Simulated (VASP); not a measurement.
# ZnO (P1) in VASP: a series of runs

ZnO is run at these levels: PBE; tasks: single point.

Program: VASP 6.6.1. These are calculated values, not measurements. Logs are shortened: lines on timing, memory, paths and dates and some standing lists are left out, and cuts for length are marked.

### 1 The cell of the first run

The typed cell holds 4 atoms: a = 3.280 Å, b = 3.280 Å, c = 5.294 Å, α = 90.00°, β = 90.00°, γ = 120.00°.

### 2 Single point, PBE (atoms displaced along a vibrational mode)

INCAR

```
PREC = Accurate
ENCUT = 600
EDIFF = 1E-6
ISMEAR = 0
SIGMA = 0.05
LREAL = F
LASPH = T
NELM = 120
ALGO = Normal
ISIF = 2
LWAVE = F
LCHARG = F
GGA = PE
NBANDS = 26
GGA_COMPAT = F
```

KPOINTS

```
Automatic mesh
0
Gamma
  9 9 6
```

POSCAR

```
ZnO
1.0
    3.2797238684      0.0000000000      0.0000000000
   -1.6398619342      2.8403241874      0.0000000000
    0.0000000000      0.0000000000      5.2937796598
Zn O
2 2
Direct
    0.3073250462      0.6666666667      0.0021621324
    0.6926749538      0.3333333333      0.5008010574
    0.3542453460      0.6666666667      0.3681509425
    0.6457546540      0.3333333333      0.8930858677
```

Potentials or basis: VASP PAW PBE potentials, release 64 (Zn, O).

Started as:

```sh
cat potpaw_PBE.64/Zn/POTCAR potpaw_PBE.64/O/POTCAR > POTCAR
mpirun -np 1 vasp_std > vasp.out
```

OUTCAR:

```text
PREC = Accurate
   ENCUT = 600
   EDIFF = 1E-6
   ISMEAR = 0
   LREAL = F
   LASPH = T
   NELM = 120
   ISIF = 2
   GGA = PE

 ion  position               nearest neighbor table
   1  0.307  0.667  0.002-   3 1.94   4 1.97   4 1.98   4 1.99
   2  0.693  0.333  0.501-   3 2.01   3 2.02   3 2.03   4 2.08
   3  0.354  0.667  0.368-   1 1.94   2 2.01   2 2.02   2 2.03
   4  0.646  0.333  0.893-   1 1.97   1 1.98   1 1.99   2 2.08

  LATTYP: Found a hexagonal cell.
 ALAT       =     3.2797238684
 C/A-ratio  =     1.6140930981

  Lattice vectors:

 A1 = (   3.2797238684,   0.0000000000,   0.0000000000)
 A2 = (  -1.6398619342,   2.8403241874,   0.0000000000)
 A3 = (   0.0000000000,   0.0000000000,   5.2937796598)

Analysis of symmetry for initial positions (statically):
=====================================================================
 Subroutine PRICEL returns:
 Original cell was already a primitive cell.

 Routine SETGRP: Setting up the symmetry group for a
 hexagonal supercell.

 Subroutine GETGRP returns: Found  1 space group operations
 (whereof  1 operations were pure point group operations)
 out of a pool of 24 trial point group operations.

The static configuration has the point symmetry C_1 .

Analysis of symmetry for dynamics (positions and initial velocities):
=====================================================================
 Subroutine PRICEL returns:
 Original cell was already a primitive cell.

 Routine SETGRP: Setting up the symmetry group for a
 hexagonal supercell.

 Subroutine GETGRP returns: Found  1 space group operations
 (whereof  1 operations were pure point group operations)
 out of a pool of 24 trial point group operations.

The dynamic configuration has the point symmetry C_1 .

 Subroutine INISYM returns: Found  1 space group operations
 (whereof  1 operations are pure point group operations),
 and found     1 'primitive' translations

----------------------------------------------------------------------------------------

                                     Primitive cell

  volume of cell :      49.3141

  direct lattice vectors                    reciprocal lattice vectors
     3.279723868  0.000000000  0.000000000     0.304903718  0.176036243  0.000000000
    -1.639861934  2.840324187  0.000000000     0.000000000  0.352072487  0.000000000
     0.000000000  0.000000000  5.293779660     0.000000000  0.000000000  0.188900949

  length of vectors
     3.279723868  3.279723868  5.293779660     0.352072487  0.352072487  0.188900949

  position of ions in fractional coordinates (direct lattice)
     0.307325046  0.666666667  0.002162132
     0.692674954  0.333333333  0.500801057
     0.354245346  0.666666667  0.368150943
     0.645754654  0.333333333  0.893085868

  ion indices of the primitive-cell ions
   primitive index   ion index
                 1           1
                 2           2
                 3           3
                 4           4

----------------------------------------------------------------------------------------

 KPOINTS: Automatic mesh

Automatic generation of k-mesh.
 Grid dimensions read from file:
 generate k-points for:    9    9    6

 Generating k-lattice:

  Cartesian coordinates                     Fractional coordinates (reciprocal lattice)
     0.033878191  0.019559583  0.000000000     0.111111111  0.000000000  0.000000000
     0.000000000  0.039119165  0.000000000     0.000000000  0.111111111  0.000000000
     0.000000000  0.000000000  0.031483491     0.000000000  0.000000000  0.166666667

  Length of vectors
     0.039119165  0.039119165  0.031483491

  Shift w.r.t. Gamma in fractional coordinates (k-lattice)
     0.000000000  0.000000000  0.000000000

 Subroutine IBZKPT returns following result:
 ===========================================

 Found    244 irreducible k-points:

 Following reciprocal coordinates:
            Coordinates               Weight
  0.000000  0.000000  0.000000      1.000000
  0.111111 -0.000000  0.000000      2.000000
  0.000000  0.111111  0.000000      2.000000
 -0.111111  0.111111  0.000000      2.000000
  0.222222 -0.000000  0.000000      2.000000
  0.000000  0.222222  0.000000      2.000000
[... 16 lines left out ...]
  0.333333  0.111111  0.000000      2.000000
 -0.111111  0.444444  0.000000      2.000000
 [... further k-points ...]
   k-points           NKPTS =    244   k-points in BZ     NKDIM =    244   number of bands    NBANDS=     26
   number of dos      NEDOS =    301   number of ions     NIONS =      4
   total plane-waves  NPLWV =  32928
   dimension x,y,z NGX =    28 NGY =   28 NGZ =   42
   dimension x,y,z NGXF=    56 NGYF=   56 NGZF=   84
   ions per type =               2   2
   NGX,Y,Z   is equivalent  to a cutoff of  14.19, 14.19, 13.19 a.u.
   NGXF,Y,Z  is equivalent  to a cutoff of  28.39, 28.39, 26.38 a.u.
 SYSTEM =  unknown system
   PREC   = accura    normal or accurate (medium, high low for compatibility)
   ISTART =      0    job   : 0-new  1-cont  2-samecut
   ICHARG =      2    charge: 1-file 2-atom 10-const
   ISPIN  =      1    spin polarized calculation?
   LNONCOLLINEAR =      F non collinear calculations
   LSORBIT =      F    spin-orbit coupling
   LASPH  =      T    aspherical Exc in radial PAW
   ENCUT  =  600.0 eV  44.10 Ry    6.64 a.u.   6.55  6.55 10.57*2*pi/ulx,y,z
   NELM   =    120;   NELMIN=  2; NELMDL= -5     # of ELM steps
   EDIFF  = 0.1E-05   stopping-criterion for ELM
   LREAL  =      F    real-space projection
   EDIFFG = 0.1E-04   stopping-criterion for IOM
   NSW    =      0    number of steps for IOM
   IBRION =     -1    ionic relax: 0-MD 1-quasi-New 2-CG
   NFREE  =      0    steps in history (QN), initial steepest desc. (CG)
   ISIF   =      2    stress and relaxation
   ISYM   =      2    0-nonsym 1-usesym 2-fastsym
   POTIM  = 0.5000    time-step for ionic-motion
   TEBEG  =    0.0;   TEEND  =   0.0 temperature during run
   PSTRESS=    0.0 pullay stress
   NELECT =      36.0000    total number of electrons
   NUPDOWN=      -1.0000    fix difference up-down
   EMIN   =  10.00;   EMAX   =-10.00  energy-range for DOS
   EFERMI =   0.00;   METHOD = LEGACY
   ISMEAR =     0;   SIGMA  =   0.05  broadening in eV -4-tet -1-fermi 0-gaus
   EFERMI_NEDOS =   21; number of points for ismear=-14 and -15
   IALGO  =     38    algorithm
   IMIX   =      4    mixing-type and parameters
     AMIX     =   0.40;   BMIX     =  1.00
     AMIX_MAG =   1.60;   BMIX_MAG =  1.00
  volume/ion in A,a.u.               =      12.33        83.20
  Fermi-wavevector in a.u.,A,eV,Ry     =   1.474072  2.785592 29.563933  2.172888
  Thomas-Fermi vector in A             =   2.588888
   LORBIT       =      0    0 simple, 1 ext, 2 COOP (PROOUT), +10 PAW based schemes
   GGA     = PE    functional components
   LHFCALC =     F    Hartree Fock is set to
   AEXX    =    0.0000 exact exchange contribution
   IVDW    =     0    specifies the selected vdW correction
   LEPSILON=     F    determine dielectric tensor
   LRPA    =     F    only Hartree local field effects (RPA)
 non-spin polarized calculation
 Gauss-broadening in eV      SIGMA  =   0.05
  energy-cutoff  :      600.00
  volume of cell :       49.31
 maximum number of plane-waves:      1677
 NGX is ok and might be reduce to    28
   NGX = 13   NGY = 13   NGZ = 21

 number of electron      36.0000005 magnetization

 Free energy of the ion-electron system (eV)
  ---------------------------------------------------
  ext. energy  EPLUGINS =         0.00000000
  ---------------------------------------------------
  free energy    TOTEN  =       -17.78066236 eV

  energy without entropy =      -17.78066236  energy(sigma->0) =      -17.78066236

 E-fermi :   1.1764     XC(G=0): -10.7285

 val. band max:        0.9224737775   @ k =   0.0000   0.0000   0.0000
 cond. band min:       1.5914590411   @ k =   0.0000   0.0000   0.0000
 fundamental gap:      0.6689852636
 Fermi energy:         1.1763515533

 k-point     1 :       0.0000    0.0000    0.0000
  band No.  band energies     occupation
      1     -16.9293      2.00000
      2     -16.2433      2.00000
      3      -4.7469      2.00000
      4      -4.7013      2.00000
      5      -4.6086      2.00000
      6      -4.4914      2.00000
[... 18 lines left out ...]
     25      14.7745      0.00000
     26      15.1798      0.00000

 k-point     2 :       0.1111   -0.0000    0.0000
  band No.  band energies     occupation
      1     -16.8666      2.00000
      2     -16.2145      2.00000
      3      -4.7611      2.00000
      4      -4.6941      2.00000
      5      -4.5743      2.00000
      6      -4.4531      2.00000
[... 18 lines left out ...]
     25      14.8186      0.00000
     26      15.1728      0.00000

 k-point     3 :       0.0000    0.1111    0.0000
  band No.  band energies     occupation
      1     -16.8663      2.00000
      2     -16.2154      2.00000
      3      -4.7508      2.00000
      4      -4.6760      2.00000
      5      -4.5983      2.00000
      6      -4.4823      2.00000
[... 18 lines left out ...]
     25      14.8562      0.00000
     26      15.0537      0.00000

 k-point     4 :      -0.1111    0.1111    0.0000
  band No.  band energies     occupation
      1     -16.8659      2.00000
      2     -16.2163      2.00000
      3      -4.7314      2.00000
      4      -4.6638      2.00000
      5      -4.6339      2.00000
      6      -4.4965      2.00000
[... 18 lines left out ...]
     25      14.8155      0.00000
     26      15.0234      0.00000

 k-point     5 :       0.2222   -0.0000    0.0000
  band No.  band energies     occupation
      1     -16.7002      2.00000
      2     -16.1447      2.00000
      3      -4.8773      2.00000
      4      -4.6298      2.00000
      5      -4.4912      2.00000
      6      -4.3979      2.00000
[... 18 lines left out ...]
     25      14.1066      0.00000
     26      15.0819      0.00000

 k-point     6 :       0.0000    0.2222    0.0000
  band No.  band energies     occupation
      1     -16.6986      2.00000
      2     -16.1485      2.00000
      3      -4.8575      2.00000
      4      -4.6021      2.00000
      5      -4.5204      2.00000
      6      -4.4394      2.00000
[... 427 lines left out ...]
 k-point    21 :       0.1111    0.2222    0.0000
  band No.  band energies     occupation
      1     -16.5620      2.00000
      2     -16.0998      2.00000
      3      -4.8698      2.00000
      4      -4.6149      2.00000
      5      -4.4733      2.00000
      6      -4.3359      2.00000
[... 18 lines left out ...]
     25      13.7642      0.00000
     26      15.6625      0.00000

 k-point    22 :       0.3333   -0.1111    0.0000
  band No.  band energies     occupation
      1     -16.5614      2.00000
      2     -16.1003      2.00000
      3      -4.8666      2.00000
      4      -4.5989      2.00000
      5      -4.5163      2.00000
      6      -4.3330      2.00000
[... 18 lines left out ...]
     25      13.5636      0.00000
     26      15.2958      0.00000

 k-point    23 :       0.3333    0.1111    0.0000
  band No.  band energies     occupation
      1     -16.3761      2.00000
      2     -16.0518      2.00000
      3      -4.8422      2.00000
      4      -4.5983      2.00000
      5      -4.4298      2.00000
      6      -4.2022      2.00000
[... 18 lines left out ...]
     25      13.2976      0.00000
     26      14.9931      0.00000

 k-point    24 :      -0.1111    0.4444    0.0000
  band No.  band energies     occupation
      1     -16.3644      2.00000
      2     -16.0697      2.00000
      3      -4.8359      2.00000
      4      -4.5302      2.00000
      5      -4.4647      2.00000
      6      -4.2166      2.00000
[... 18 lines left out ...]
     25      13.2958      0.00000
     26      14.7952      0.00000

 [... further k-points ...]
[... 5 lines left out ...]
  --------------------------------------------------------------------------------------
  -------------------------------------------------------------------------------------
  Total        0.1616571      0.1985653      0.3396002      0.0688615      0.0027218      0.1245422
  in kB        5.2521170      6.4512356     11.0333510      2.2372583      0.0884279      4.0462800
  external PRESSURE =       7.5789012 kB  Pullay stress =       0.0000000 kB

 VOLUME and BASIS-vectors are now :
 -----------------------------------------------------------------------------
  energy-cutoff  :      600.00
  volume of cell :       49.31
      direct lattice vectors                 reciprocal lattice vectors
     3.279723868  0.000000000  0.000000000     0.304903718  0.176036243  0.000000000
    -1.639861934  2.840324187  0.000000000     0.000000000  0.352072487  0.000000000
     0.000000000  0.000000000  5.293779660     0.000000000  0.000000000  0.188900949

 POSITION                                       TOTAL-FORCE (eV/Angst)
 -----------------------------------------------------------------------------------
     -0.08530      1.89355      0.01145         0.139691      0.009329     -0.309125
      1.72516      0.94677      2.65113        -0.186559     -0.009608      0.156809
      0.06859      1.89355      1.94891         0.004034      0.008954      1.090541
      1.57128      0.94677      4.72780         0.042834     -0.008675     -0.938225
 -----------------------------------------------------------------------------------
    total drift:                                0.000035      0.000136     -0.001160

  FREE ENERGIE OF THE ION-ELECTRON SYSTEM (eV)
  ---------------------------------------------------
  free  energy   TOTEN  =       -17.7806623602 eV

  energy  without entropy=      -17.7806623602  energy(sigma->0) =      -17.78066236
```

It took 6.9 min on 1 thread of Intel Xeon 8259CL, shared host; peak memory 0.42 GiB.

What came out:

| Property | Result |
| --- | --- |
| Free energy | -17.7807 eV |
| Pressure | 0.8 GPa |
| Largest force | 1.091 eV/Å |
| Band gap on the k mesh | 0.67 eV |

Forces in eV/Å, atoms in the order of the input:
```
Zn   0.140  0.009 -0.309
Zn  -0.187 -0.010  0.157
O    0.004  0.009  1.091
O    0.043 -0.009 -0.938
```

Stress tensor (GPa, compression positive):
```
0.53 0.22 0.40
0.22 0.65 0.01
0.40 0.01 1.10
```

Caveat: the cell differs from its parent crystal (atoms displaced along a vibrational mode); forces of over 1 eV/Å act on the atoms, so gaps and moduli don't describe the material at rest.

### 3 Single point, PBE (atoms displaced along a vibrational mode)

INCAR

```
SYSTEM = ZnO
ALGO     = Normal         ! electronic algorithm
EDIFF    = 1E-6           ! SCF threshold, eV
ENCUT    = 600            ! plane-wave cutoff, eV
GGA      = PE             ! functional
GGA_COMPAT= .FALSE.      
ISIF     = 2              ! what is computed and relaxed
ISMEAR   = 0              ! smearing method
LASPH    = .TRUE.         ! aspherical terms in the spheres
LCHARG   = .FALSE.        ! write CHGCAR
LREAL    = .FALSE.        ! projectors in reciprocal space
LWAVE    = .FALSE.        ! write WAVECAR
NBANDS   = 26             ! bands
NELM     = 120            ! most SCF steps
PREC     = Accurate       ! precision mode
SIGMA    = 0.05           ! smearing width, eV
```

KPOINTS

```
k-points
0
G
  9 9 6
  0 0 0
```

POSCAR

```
ZnO
1.0
    3.2797238684      0.0000000000      0.0000000000
   -1.6398619342      2.8403241874      0.0000000000
    0.0000000000      0.0000000000      5.2937796598
Zn O
2 2
Direct
    0.2812862687      0.6666666667      0.0018218637
    0.7187137313      0.3333333333      0.5011413261
    0.3751818745      0.6666666667      0.3743846738
    0.6248181255      0.3333333333      0.8868521364
```

Potentials or basis: VASP PAW PBE potentials, release 64 (Zn, O).

Started as:

```sh
cat potpaw_PBE.64/Zn/POTCAR potpaw_PBE.64/O/POTCAR > POTCAR
mpirun -np 1 vasp_std > vasp.out
```

It took 8.7 min on 1 thread of Intel Xeon 8259CL, shared host; peak memory 0.41 GiB.

The run converged. Its results:

| Property | Result |
| --- | --- |
| Free energy | -17.7815 eV |
| Pressure | 0.1 GPa |
| Largest force | 0.564 eV/Å |
| Band gap on the k mesh | 0.70 eV |

Forces on the atoms (eV/Å):
```
Zn   0.331  0.035 -0.009
Zn  -0.367 -0.036  0.166
O   -0.042  0.036  0.400
O    0.079 -0.035 -0.557
```

Stress tensor (GPa, compression positive):
```
 0.04  0.45  0.35
 0.45  0.56  0.02
 0.35  0.02 -0.30
```

Levels at points of the mesh, in eV from the valence-band top:
| k point | band 14 | band 15 | band 16 | band 17 | band 18 | band 19 | band 20 | band 21 | band 22 | band 23 |
| --- | --- | --- | --- | --- | --- | --- | --- | --- | --- | --- |
| (0.00, 0.00, 0.00) | -0.82 | -0.64 | -0.08 | -0.04 | 0.00 | 0.70 | 5.10 | 7.90 | 12.16 | 13.19 |
| (0.00, 0.00, 0.50) | -2.20 | -0.46 | -0.41 | -0.32 | -0.28 | 3.26 | 3.37 | 9.66 | 10.16 | 12.90 |

Caveat: the cell differs from its parent crystal (atoms displaced along a vibrational mode).

### 4 Single point, PBE (atoms displaced along a vibrational mode)

INCAR

```
SYSTEM = ZnO
  ALGO = Normal
  EDIFF = 1E-6
  ENCUT = 600
  GGA = PE
  GGA_COMPAT = .FALSE.
  ISIF = 2
  ISMEAR = 0
  LASPH = .TRUE.
  LCHARG = .FALSE.
  LREAL = .FALSE.
  LWAVE = .FALSE.
  NBANDS = 26
  NELM = 120
  PREC = Accurate
  SIGMA = 0.05
```

KPOINTS is that of step 3.

POSCAR

```
ZnO
1.0
    3.2797238684      0.0000000000      0.0000000000
   -1.6398619342      2.8403241874      0.0000000000
    0.0000000000      0.0000000000      5.2937796598
Zn O
2 2
Direct
    0.2552779816      0.6666666667      0.0021621324
    0.7447220184      0.3333333333      0.5008010574
    0.3960938871      0.6666666667      0.3681509425
    0.6039061129      0.3333333333      0.8930858677
```

Started as:

```sh
cat potpaw_PBE.64/Zn/POTCAR potpaw_PBE.64/O/POTCAR > POTCAR
mpirun -np 1 vasp_std > vasp.out
```

It took 8.4 min on 1 thread of Intel Xeon 8259CL, shared host; peak memory 0.42 GiB.

The run converged. Its results:

```
Free energy            : -17.6502 eV
Pressure               : -0.5 GPa
Largest force          : 1.016 eV/Å
Band gap on the k mesh : 0.65 eV
```

Forces in eV/Å, atoms in the order of the input:
```
Zn   0.490  0.082  0.003
Zn  -0.564 -0.082  0.229
O   -0.057  0.083  0.772
O    0.131 -0.083 -1.004
```

Stress tensor (GPa, compression positive):
```
-0.86  0.65  0.84
 0.65  0.34  0.08
 0.84  0.08 -0.96
```

Levels at points of the mesh, in eV from the valence-band top:
```
           k point  band 14  band 15  band 16  band 17  band 18  band 19  band 20  band 21  band 22  band 23
(0.00, 0.00, 0.00)    -0.84    -0.60    -0.11    -0.03     0.00     0.65     5.12     7.70    11.96    12.93
(0.00, 0.00, 0.50)    -2.20    -0.53    -0.46    -0.28    -0.20     3.16     3.37     9.44    10.39    12.79
```

Caveat: the cell differs from its parent crystal (atoms displaced along a vibrational mode); forces of over 1 eV/Å act on the atoms, so gaps and moduli don't describe the material at rest.

### 5 The runs side by side

| cell | gap on the mesh (eV) | pressure (GPa) | largest force (eV/Å) |
| --- | --- | --- | --- |
| as given, atomic positions A | 0.67 | 0.8 | 1.09 |
| as given, atomic positions B | 0.70 | 0.1 | 0.56 |
| as given, atomic positions C | 0.65 | -0.5 | 1.02 |

Alike in all rows: task single point; level PBE; potentials or basis VASP PAW PBE potentials, release 64 (Zn, O); no spin polarisation; k mesh 9 × 9 × 6; cutoff (eV) 600; smearing gaussian 0.05 eV.

Caveats: forces of over 1 eV/Å act on the atoms, so gaps and moduli don't describe the material at rest (at least some runs).

Total energies depend on the potentials used, so only differences within one code and one set of settings carry meaning.
